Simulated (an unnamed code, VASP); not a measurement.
One calculation of Zn4Se3S, two programs

Contents of INCAR:

```
ALGO     = Normal         # electronic algorithm
EDIFF    = 1E-6           # SCF threshold, eV
ENCUT    = 500            # plane-wave cutoff, eV
GGA      = PE             # functional
GGA_COMPAT= F            
ISIF     = 2              # what is computed and relaxed
ISMEAR   = 0              # smearing method
LASPH    = T              # aspherical terms in the spheres
LCHARG   = F              # write CHGCAR
LREAL    = F              # projectors in reciprocal space
LWAVE    = F              # write WAVECAR
NBANDS   = 46             # bands
NELM     = 120            # most SCF steps
PREC     = Accurate       # precision mode
SIGMA    = 0.02           # smearing width, eV
```

The input KPOINTS:

```
k-points
0
Gamma
  12 12 2
```

File POSCAR:

```
Zn4Se3S
1.0
    3.9992222997      0.0000000000      0.0000000000
   -1.9996111498      3.4634281069      0.0000000000
    0.0000000000      0.0000000000     13.1057884940
Zn Se S
4 3 1
Direct
    0.0000000000      0.0000000000      0.0080553984
    0.0000000000      0.0000000000      0.4978467712
    0.3333333333      0.6666666667      0.2422826375
    0.6666666667      0.3333333333      0.7526157901
    0.0000000000      0.0000000000      0.6868374723
    0.3333333333      0.6666666667      0.4323316289
    0.6666666667      0.3333333333      0.9420630921
    0.0000000000      0.0000000000      0.1879672096
```

Input for the unnamed code:

```yaml
crystal:
  lattice:
    - [3.9992222997, 0.0, 0.0]
    - [-1.9996111498, 3.4634281069, 0.0]
    - [0.0, 0.0, 13.105788494]
  atoms:
    - { symbol: Zn, position: [0.0, 0.0, 0.0080553984] }
    - { symbol: Zn, position: [0.0, 0.0, 0.4978467712] }
    - { symbol: Zn, position: [0.3333333333, 0.6666666667, 0.2422826375] }
    - { symbol: Zn, position: [0.6666666667, 0.3333333333, 0.7526157901] }
    - { symbol: Se, position: [0.0, 0.0, 0.6868374723] }
    - { symbol: Se, position: [0.3333333333, 0.6666666667, 0.4323316289] }
    - { symbol: Se, position: [0.6666666667, 0.3333333333, 0.9420630921] }
    - { symbol: S, position: [0.0, 0.0, 0.1879672096] }
basis:
  ecutwfc: 420
kpoints:
  mp_grid: { grid: [12, 12, 2] }
  band_path:
    path:
      - [[0.0, 0.0, 0.0], [0.5, 0.0, 0.0], [0.33333333, 0.33333333, 0.0], [0.0, 0.0, 0.0], [0.0, 0.0, 0.5], [0.5, 0.0, 0.5], [0.33333333, 0.33333333, 0.5], [0.0, 0.0, 0.5]]
      - [[0.5, 0.0, 0.5], [0.5, 0.0, 0.0]]
      - [[0.33333333, 0.33333333, 0.5], [0.33333333, 0.33333333, 0.0]]
    npoints: 14
hamiltonian:
  xc: pbe
scf:
  occupations: { method: gaussian, width: 0.02 }
  n_extra_bands: 20
output:
  forces: true
  stress: true
  eigenvalues: true
  populations: true
  dos: { projected: true, de: 0.02, nscf_kmesh: { grid: [18, 18, 3] } }
  bader: true
  write_density: true
  write_potential: true
  elf: true
  volumetric_format: npy
```

Alike in both runs: task single point; functional PBE; k mesh 12 × 12 × 2; occupations gaussian, width 0.02 eV; no spin polarisation.

|  | VASP | unnamed code |
| --- | --- | --- |
| version | VASP 6.6.1 | unnamed code |
| potentials or method | VASP PAW PBE potentials, release 64 (Zn, Se, S) | scalar-relativistic, plane waves, PAW |
| plane-wave cutoff (eV) | 500 | 420 |
| valence electrons in the cell | 72 | 102 |

```csv
,VASP,unnamed code,unnamed code less VASP
gap on the k mesh at the Fermi level (eV),1.23,1.23,0.000
least direct gap on the mesh (eV),1.23,1.23,0.000
pressure (GPa),0.2,0.0,-0.20
```

With one functional, cell and mesh, what is left measures potentials, basis and numerics. VASP's potentials hold 72 valence electrons a cell and the unnamed code's 102, so a difference there can come from the potentials and not from the codes.

Time and hardware:

- unnamed code: 8.2 min of wall time on 1 thread of an AMD EPYC (Zen 3), started by `dft run input.yaml --threads 1 --pin off --max-ram 2560MiB --backend cpu --events-out ev --progress --plain --runs-dir out`.

Each time is that of a single run on a host shared with other jobs, which can slow it. A run may also have computed things that aren't shown. The unnamed code was a development build.
